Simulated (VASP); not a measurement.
# Si3Sn2 (I-43m) in VASP: single point with PBE

Aim: the single point of Si3Sn2 with PBE.

Program: VASP 6.6.1. These are calculated values, not measurements. Logs are shortened: lines on timing, memory, paths and dates and some standing lists are left out, and cuts for length are marked.

## (1) The cell of the first run

It takes space group I-43m (No. 217, cubic). The conventional cell has a = 7.506 Å, b = 7.506 Å, c = 7.506 Å, α = 90.00°, β = 90.00°, γ = 90.00°. Within 3.5 Å of Si (site symmetry -4) lie 4 Si at 2.65 Å and 4 Sn at 2.95 Å. Within 3.9 Å of Sn (site symmetry 3m) lie 6 Si at 2.95 Å and 3 Sn at 3.21 Å.

The cell was generated, and may not be a known phase.

## (2) Single point, PBE

Input file INCAR:

```
SYSTEM = Si3Sn2
  PREC = Accurate
  ENCUT = 500
  EDIFF = 1E-6
  ISMEAR = 0
  SIGMA = 0.2
  LREAL = .False.
  LASPH = .True.
  NELM = 120
  ALGO = Normal
  ISIF = 2
  LWAVE = .False.
  LCHARG = .False.
  GGA = PE
  NBANDS = 51
  GGA_COMPAT = .False.
```

Input file KPOINTS:

```
regular mesh
0
Gamma
  3 3 3
  0 0 0
```

Input file POSCAR:

```
Si3Sn2
1.0
   -3.7528352409      3.7528352409      3.7528352409
    3.7528352409     -3.7528352409      3.7528352409
    3.7528352409      3.7528352409     -3.7528352409
Si Sn
6 4
Direct
    0.5000000000      0.2500000000      0.7500000000
    0.5000000000      0.7500000000      0.2500000000
    0.7500000000      0.5000000000      0.2500000000
    0.2500000000      0.5000000000      0.7500000000
    0.2500000000      0.7500000000      0.5000000000
    0.7500000000      0.2500000000      0.5000000000
    0.6978222575      0.6978222575      0.6978222575
    0.0000000000      0.0000000000      0.3021777425
    0.0000000000      0.3021777425      0.0000000000
    0.3021777425      0.0000000000      0.0000000000
```

Potentials or basis: VASP PAW PBE potentials, release 64 (Si, Sn_d).

Command:

```
cat potpaw_PBE.64/Si/POTCAR potpaw_PBE.64/Sn_d/POTCAR > POTCAR
mpirun -np 1 vasp_std > vasp.out
```

OUTCAR:

```text
SYSTEM = Si3Sn2
   PREC = Accurate
   ENCUT = 500
   EDIFF = 1E-6
   ISMEAR = 0
   LREAL = .False.
   LASPH = .True.
   NELM = 120
   ISIF = 2
   GGA = PE

 ion  position               nearest neighbor table
   1  0.500  0.250  0.750-   3 2.65   4 2.65   6 2.65   5 2.65   9 2.95  10 2.95   7 2.95   8 2.95

   2  0.500  0.750  0.250-   3 2.65   5 2.65   4 2.65   6 2.65  10 2.95   7 2.95   8 2.95   9 2.95

   3  0.750  0.500  0.250-   2 2.65   6 2.65   1 2.65   5 2.65   9 2.95   7 2.95   8 2.95  10 2.95

   4  0.250  0.500  0.750-   1 2.65   2 2.65   5 2.65   6 2.65   9 2.95  10 2.95   8 2.95   7 2.95

   5  0.250  0.750  0.500-   2 2.65   4 2.65   1 2.65   3 2.65   8 2.95  10 2.95   9 2.95   7 2.95

   6  0.750  0.250  0.500-   1 2.65   3 2.65   4 2.65   2 2.65   8 2.95   9 2.95  10 2.95   7 2.95

   7  0.698  0.698  0.698-   1 2.95   2 2.95   3 2.95   4 2.95   5 2.95   6 2.95   8 3.21   9 3.21
                            10 3.21
   8  0.000  0.000  0.302-   1 2.95   4 2.95   5 2.95   6 2.95   3 2.95   2 2.95   7 3.21   9 3.21
                            10 3.21
   9  0.000  0.302  0.000-   3 2.95   4 2.95   5 2.95   6 2.95   1 2.95   2 2.95   8 3.21  10 3.21
                             7 3.21
  10  0.302  0.000  0.000-   1 2.95   2 2.95   6 2.95   5 2.95   4 2.95   3 2.95   8 3.21   9 3.21
                             7 3.21

  LATTYP: Found a body centered cubic cell.
 ALAT       =     7.5056704818

  Lattice vectors:

 A1 = (  -3.7528352409,   3.7528352409,   3.7528352409)
 A2 = (   3.7528352409,  -3.7528352409,   3.7528352409)
 A3 = (   3.7528352409,   3.7528352409,  -3.7528352409)

Analysis of symmetry for initial positions (statically):
=====================================================================
 Subroutine PRICEL returns:
 Original cell was already a primitive cell.

 Routine SETGRP: Setting up the symmetry group for a
 body centered cubic supercell.

 Subroutine GETGRP returns: Found 24 space group operations
 (whereof 24 operations were pure point group operations)
 out of a pool of 48 trial point group operations.

The static configuration has the point symmetry T_d .

Analysis of symmetry for dynamics (positions and initial velocities):
=====================================================================
 Subroutine PRICEL returns:
 Original cell was already a primitive cell.

 Routine SETGRP: Setting up the symmetry group for a
 body centered cubic supercell.

 Subroutine GETGRP returns: Found 24 space group operations
 (whereof 24 operations were pure point group operations)
 out of a pool of 48 trial point group operations.

The dynamic configuration has the point symmetry T_d .

 Subroutine INISYM returns: Found 24 space group operations
 (whereof 24 operations are pure point group operations),
 and found     1 'primitive' translations

----------------------------------------------------------------------------------------

                                     Primitive cell

  volume of cell :     211.4163

  direct lattice vectors                    reciprocal lattice vectors
    -3.752835241  3.752835241  3.752835241     0.000000000  0.133232601  0.133232601
     3.752835241 -3.752835241  3.752835241     0.133232601  0.000000000  0.133232601
     3.752835241  3.752835241 -3.752835241     0.133232601  0.133232601  0.000000000

  length of vectors
     6.500101310  6.500101310  6.500101310     0.188419351  0.188419351  0.188419351

  position of ions in fractional coordinates (direct lattice)
     0.500000000  0.250000000  0.750000000
     0.500000000  0.750000000  0.250000000
     0.750000000  0.500000000  0.250000000
     0.250000000  0.500000000  0.750000000
     0.250000000  0.750000000  0.500000000
     0.750000000  0.250000000  0.500000000
     0.697822258  0.697822258  0.697822258
     0.000000000  0.000000000  0.302177742
     0.000000000  0.302177742  0.000000000
     0.302177742  0.000000000  0.000000000

  ion indices of the primitive-cell ions
   primitive index   ion index
                 1           1
                 2           2
                 3           3
                 4           4
                 5           5
                 6           6
                 7           7
                 8           8
                 9           9
                10          10

----------------------------------------------------------------------------------------

 KPOINTS: regular mesh

Automatic generation of k-mesh.
 Grid dimensions read from file:
 generate k-points for:    3    3    3

 Generating k-lattice:

  Cartesian coordinates                     Fractional coordinates (reciprocal lattice)
     0.000000000  0.044410867  0.044410867     0.333333333  0.000000000  0.000000000
     0.044410867  0.000000000  0.044410867     0.000000000  0.333333333  0.000000000
     0.044410867  0.044410867  0.000000000     0.000000000  0.000000000  0.333333333

  Length of vectors
     0.062806450  0.062806450  0.062806450

  Shift w.r.t. Gamma in fractional coordinates (k-lattice)
     0.000000000  0.000000000  0.000000000

 Subroutine IBZKPT returns following result:
 ===========================================

 Found      4 irreducible k-points:

 Following reciprocal coordinates:
            Coordinates               Weight
  0.000000  0.000000  0.000000      1.000000
  0.333333  0.000000  0.000000     12.000000
  0.333333  0.333333  0.000000      8.000000
 -0.333333  0.333333  0.333333      6.000000
   k-points           NKPTS =      4   k-points in BZ     NKDIM =      4   number of bands    NBANDS=     51
   number of dos      NEDOS =    301   number of ions     NIONS =     10
   total plane-waves  NPLWV = 110592
   dimension x,y,z NGX =    48 NGY =   48 NGZ =   48
   dimension x,y,z NGXF=    96 NGYF=   96 NGZF=   96
   ions per type =               6   4
   NGX,Y,Z   is equivalent  to a cutoff of  12.28, 12.28, 12.28 a.u.
   NGXF,Y,Z  is equivalent  to a cutoff of  24.55, 24.55, 24.55 a.u.
 SYSTEM =  Si3Sn2
   PREC   = accura    normal or accurate (medium, high low for compatibility)
   ISTART =      0    job   : 0-new  1-cont  2-samecut
   ICHARG =      2    charge: 1-file 2-atom 10-const
   ISPIN  =      1    spin polarized calculation?
   LNONCOLLINEAR =      F non collinear calculations
   LSORBIT =      F    spin-orbit coupling
   LASPH  =      T    aspherical Exc in radial PAW
   ENCUT  =  500.0 eV  36.75 Ry    6.06 a.u.  11.85 11.85 11.85*2*pi/ulx,y,z
   NELM   =    120;   NELMIN=  2; NELMDL= -5     # of ELM steps
   EDIFF  = 0.1E-05   stopping-criterion for ELM
   LREAL  =      F    real-space projection
   EDIFFG = 0.1E-04   stopping-criterion for IOM
   NSW    =      0    number of steps for IOM
   IBRION =     -1    ionic relax: 0-MD 1-quasi-New 2-CG
   NFREE  =      0    steps in history (QN), initial steepest desc. (CG)
   ISIF   =      2    stress and relaxation
   ISYM   =      2    0-nonsym 1-usesym 2-fastsym
   POTIM  = 0.5000    time-step for ionic-motion
   TEBEG  =    0.0;   TEEND  =   0.0 temperature during run
   PSTRESS=    0.0 pullay stress
   NELECT =      80.0000    total number of electrons
   NUPDOWN=      -1.0000    fix difference up-down
   EMIN   =  10.00;   EMAX   =-10.00  energy-range for DOS
   EFERMI =   0.00;   METHOD = LEGACY
   ISMEAR =     0;   SIGMA  =   0.20  broadening in eV -4-tet -1-fermi 0-gaus
   EFERMI_NEDOS =   21; number of points for ismear=-14 and -15
   IALGO  =     38    algorithm
   IMIX   =      4    mixing-type and parameters
     AMIX     =   0.40;   BMIX     =  1.00
     AMIX_MAG =   1.60;   BMIX_MAG =  1.00
  volume/ion in A,a.u.               =      21.14       142.67
  Fermi-wavevector in a.u.,A,eV,Ry     =   1.184110  2.237643 19.076949  1.402116
  Thomas-Fermi vector in A             =   2.320331
   LORBIT       =      0    0 simple, 1 ext, 2 COOP (PROOUT), +10 PAW based schemes
   GGA     = PE    functional components
   LHFCALC =     F    Hartree Fock is set to
   AEXX    =    0.0000 exact exchange contribution
   IVDW    =     0    specifies the selected vdW correction
   LEPSILON=     F    determine dielectric tensor
   LRPA    =     F    only Hartree local field effects (RPA)
 non-spin polarized calculation
 Gauss-broadening in eV      SIGMA  =   0.20
  energy-cutoff  :      500.00
  volume of cell :      211.42
 maximum number of plane-waves:      5425
   NGX = 23   NGY = 23   NGZ = 23

 number of electron      79.9999964 magnetization

 Free energy of the ion-electron system (eV)
  ---------------------------------------------------
  ext. energy  EPLUGINS =         0.00000000
  ---------------------------------------------------
  free energy    TOTEN  =       -44.10125640 eV

  energy without entropy =      -44.01739365  energy(sigma->0) =      -44.05932502

 E-fermi :   7.8589     XC(G=0): -10.3589

 val. band max:        7.7429026185   @ k =   0.3333   0.0000   0.0000
 cond. band min:       8.2965951942   @ k =   0.3333   0.3333   0.0000
 fundamental gap:      0.5536925756
 Fermi energy:         7.8589012520

 k-point     1 :       0.0000    0.0000    0.0000
  band No.  band energies     occupation
      1     -13.6055      2.00000
      2     -13.5809      2.00000
      3     -13.5809      2.00000
      4     -13.5809      2.00000
      5     -13.5781      2.00000
      6     -13.5781      2.00000
[... 43 lines left out ...]
     50      11.0002      0.00000
     51      11.4863      0.00000

 k-point     2 :       0.3333    0.0000    0.0000
  band No.  band energies     occupation
      1     -13.6098      2.00000
      2     -13.5830      2.00000
      3     -13.5812      2.00000
      4     -13.5811      2.00000
      5     -13.5787      2.00000
      6     -13.5785      2.00000
[... 43 lines left out ...]
     50      11.5322      0.00000
     51      11.6823      0.00000

 k-point     3 :       0.3333    0.3333    0.0000
  band No.  band energies     occupation
      1     -13.6116      2.00000
      2     -13.5825      2.00000
      3     -13.5825      2.00000
      4     -13.5801      2.00000
      5     -13.5796      2.00000
      6     -13.5796      2.00000
[... 43 lines left out ...]
     50      11.9305      0.00000
     51      11.9306      0.00000

 k-point     4 :      -0.3333    0.3333    0.3333
  band No.  band energies     occupation
      1     -13.6139      2.00000
      2     -13.5838      2.00000
      3     -13.5812      2.00000
      4     -13.5806      2.00000
      5     -13.5806      2.00000
      6     -13.5786      2.00000
[... 43 lines left out ...]
     50      10.7839      0.00000
     51      11.4903      0.00000

------------------------ aborting loop because EDIFF is reached ----------------------------------------

  FORCE on cell =-STRESS in cart. coord.  units (eV):
  Direction    XX          YY          ZZ          XY          YZ          ZX
  --------------------------------------------------------------------------------------
  -------------------------------------------------------------------------------------
  Total       -0.4707124     -0.4707124     -0.4707124      0.0000000      0.0000000      0.0000000
  in kB       -3.5672026     -3.5672026     -3.5672026      0.0000000      0.0000000      0.0000000
  external PRESSURE =      -3.5672026 kB  Pullay stress =       0.0000000 kB

 VOLUME and BASIS-vectors are now :
 -----------------------------------------------------------------------------
  energy-cutoff  :      500.00
  volume of cell :      211.42
      direct lattice vectors                 reciprocal lattice vectors
    -3.752835241  3.752835241  3.752835241     0.000000000  0.133232601  0.133232601
     3.752835241 -3.752835241  3.752835241     0.133232601  0.000000000  0.133232601
     3.752835241  3.752835241 -3.752835241     0.133232601  0.133232601  0.000000000

 POSITION                                       TOTAL-FORCE (eV/Angst)
 -----------------------------------------------------------------------------------
      1.87642      3.75284      0.00000        -0.000000      0.000000     -0.000000
      1.87642     -0.00000      3.75284        -0.000000      0.000000     -0.000000
     -0.00000      1.87642      3.75284        -0.000000      0.000000      0.000000
      3.75284      1.87642      0.00000         0.000000      0.000000      0.000000
      3.75284     -0.00000      1.87642         0.000000      0.000000      0.000000
     -0.00000      3.75284      1.87642        -0.000000      0.000000     -0.000000
      2.61881      2.61881      2.61881        -0.010411     -0.010411     -0.010411
      1.13402      1.13402     -1.13402         0.010411      0.010411     -0.010411
      1.13402     -1.13402      1.13402         0.010411     -0.010411      0.010411
     -1.13402      1.13402      1.13402        -0.010411      0.010411      0.010411
 -----------------------------------------------------------------------------------
    total drift:                                0.000001      0.000001      0.000001

  FREE ENERGIE OF THE ION-ELECTRON SYSTEM (eV)
  ---------------------------------------------------
  free  energy   TOTEN  =       -44.1012563997 eV

  energy  without entropy=      -44.0173936488  energy(sigma->0) =      -44.05932502
```

Run time: 43 s. Hardware: 1 thread of Intel Xeon (Emerald Rapids), shared host; peak memory 0.33 GiB.

Results:

* Free energy: -44.1013 eV
* Pressure: -0.4 GPa
* Largest force: 0.018 eV/Å
* Band gap on the k mesh: zero (bands 40 and 41 overlap by 2.57 eV)

Forces in eV/Å, atoms in the order of the input:
```
Si   0.000  0.000  0.000
Si   0.000  0.000  0.000
Si   0.000  0.000  0.000
Si   0.000  0.000  0.000
Si   0.000  0.000  0.000
Si   0.000  0.000  0.000
Sn  -0.010 -0.010 -0.010
Sn   0.010  0.010 -0.010
Sn   0.010 -0.010  0.010
Sn  -0.010  0.010  0.010
```

Levels at points of the mesh, in eV from the Fermi level:
```
           k point  band 37  band 38  band 39  band 40  band 41  band 42  band 43  band 44
(0.00, 0.00, 0.00)    -1.24    -1.24    -0.46     2.32     2.32     2.32     2.73     2.73
```

Caveat: the k points lie up to 0.39 Å⁻¹ apart, too coarse for converged energies and pressures of a metal; spin-orbit coupling is left out, which moves the levels of the heavy elements.

The gap in the log of VASP goes by the Fermi energy; the results here count the filled bands.